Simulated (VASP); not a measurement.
A run of VASP 6.6.1 is set up as follows.

The input POSCAR:

```
KCl
1.0
    0.0000000000      3.1448471155      3.1448471155
    3.1448471155      0.0000000000      3.1448471155
    3.1448471155      3.1448471155      0.0000000000
K Cl
1 1
Direct
    0.0000000000      0.0000000000      0.0000000000
    0.5000000000      0.5000000000      0.5000000000
```

INCAR.step1

```
ALGO     = Normal         # electronic algorithm
EDIFF    = 1E-8           # SCF threshold, eV
ENCUT    = 500            # plane-wave cutoff, eV
GGA      = PE             # functional
ISMEAR   = 0              # smearing method
LASPH    = T              # aspherical terms in the spheres
LCHARG   = F              # write CHGCAR
LREAL    = F              # projectors in reciprocal space
LWAVE    = T              # write WAVECAR
NELM     = 60             # most SCF steps
PREC     = Accurate       # precision mode
SIGMA    = 0.01           # smearing width, eV
```

The input INCAR.step2:

```
ALGO     = Exact          # electronic algorithm
EDIFF    = 1E-8           # SCF threshold, eV
ENCUT    = 500            # plane-wave cutoff, eV
GGA      = PE             # functional
ISMEAR   = 0              # smearing method
ISTART   = 1            
LASPH    = T              # aspherical terms in the spheres
LCHARG   = F              # write CHGCAR
LOPTICS  = T              # frequency-dependent dielectric function
LREAL    = F              # projectors in reciprocal space
LWAVE    = T              # write WAVECAR
NBANDS   = 90             # bands
NELM     = 1              # most SCF steps
PREC     = Accurate       # precision mode
SIGMA    = 0.01           # smearing width, eV
```

Contents of INCAR.step3:

```
ALGO     = EVGW0          # electronic algorithm
EDIFF    = 1E-8           # SCF threshold, eV
ENCUT    = 500            # plane-wave cutoff, eV
ENCUTGW  = 150.0          # cutoff of the response function
GGA      = PE             # functional
ISMEAR   = 0              # smearing method
ISTART   = 1            
LASPH    = T              # aspherical terms in the spheres
LCHARG   = F              # write CHGCAR
LREAL    = F              # projectors in reciprocal space
LWAVE    = F              # write WAVECAR
NBANDS   = 90             # bands
NBANDSGW = 16           
NELMGW   = 1            
NOMEGA   = 48             # frequency points
PREC     = Accurate       # precision mode
PRECFOCK = Fast         
SIGMA    = 0.01           # smearing width, eV
```

The input KPOINTS:

```
k-points
0
Gamma
  4 4 4
```

Potentials or basis: VASP PAW PBE potentials, release 64 (K_sv_GW, Cl_GW).

Run with:

```sh
$ cat potpaw_PBE.64/K_sv_GW/POTCAR potpaw_PBE.64/Cl_GW/POTCAR > POTCAR
$ cp INCAR.step1 INCAR
$ mpirun -np 1 vasp_std > vasp.out
$ cp INCAR.step2 INCAR
$ mpirun -np 1 vasp_std > vasp.out
$ cp INCAR.step3 INCAR
$ mpirun -np 1 vasp_std > vasp.out
```

Q: Predict the quasiparticle gap.

A: 7.82 eV.

Q: Predict the least direct quasiparticle gap.

A: 7.82 eV.

Q: Predict the least direct gap of the starting levels on the mesh.

A: 5.19 eV.

Q: What does it give for the band gap of the starting levels on the mesh?

A: 5.19 eV.

Caveat: the k points lie up to 0.43 Å⁻¹ apart; bands, screening cutoff and mesh are small and nothing is extrapolated, so the quasiparticle values aren't converged.

Time and hardware: the VASP run behind this (2 atoms in its input) took 5 min (wall time) on one MPI rank of Intel Xeon 8259CL. The host was shared with other jobs.
